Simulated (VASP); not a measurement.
A run of VASP 6.6.1:

INCAR

```
PREC     = Accurate       # precision mode
ENCUT    = 520            # plane-wave cutoff, eV
EDIFF    = 1E-6           # SCF threshold, eV
ISMEAR   = -1             # smearing method
SIGMA    = 0.05           # smearing width, eV
LREAL    = False          # projectors in reciprocal space
LASPH    = True           # aspherical terms in the spheres
NELM     = 120            # most SCF steps
ALGO     = Normal         # electronic algorithm
ISIF     = 2              # what is computed and relaxed
LWAVE    = False          # write WAVECAR
LCHARG   = False          # write CHGCAR
GGA      = PS             # functional
NBANDS   = 71             # bands
GGA_COMPAT= False
```

The input KPOINTS:

```
Automatic mesh
0
Gamma
  6 6 1
```

Contents of POSCAR:

```
Mg3Zn5O8
1.0
    2.1072020000      2.1072020000      0.0000000000
   -2.1072020000      2.1072020000      0.0000000000
    0.0000000000      0.0000000000     17.0795000000
O Mg Zn
8 3 5
Direct
    0.5000000000      0.5000000000      0.0000000000
    0.5000000000      0.5000000000      0.2467520000
    0.5000000000      0.5000000000      0.4961030000
    0.5000000000      0.5000000000      0.7480510000
    0.0000000000      0.0000000000      0.1233760000
    0.0000000000      0.0000000000      0.3701280000
    0.0000000000      0.0000000000      0.6220770000
    0.0000000000      0.0000000000      0.8740260000
    0.0000000000      0.0000000000      0.0000000000
    0.0000000000      0.0000000000      0.2467520000
    0.5000000000      0.5000000000      0.1233760000
    0.0000000000      0.0000000000      0.4961030000
    0.0000000000      0.0000000000      0.7480510000
    0.5000000000      0.5000000000      0.3701280000
    0.5000000000      0.5000000000      0.6220770000
    0.5000000000      0.5000000000      0.8740260000
```

Potentials or basis: VASP PAW PBE potentials, release 64 (O, Mg, Zn).

Command:

```console
$ cat potpaw_PBE.64/O/POTCAR potpaw_PBE.64/Mg/POTCAR potpaw_PBE.64/Zn/POTCAR > POTCAR
$ mpirun -np 1 vasp_std > vasp.out
```

Hardware: 1 thread of Intel(R) Xeon(R) Processor (Emerald Rapids), with other jobs on the host.

**Question.** Estimate the wall time of this run.

**Answer.** Wall time 2.5 min on 1 thread of Intel(R) Xeon(R) Processor (Emerald Rapids) (shared host), peak memory 0.3 GiB. Counts: scf iterations 17, k points 10.
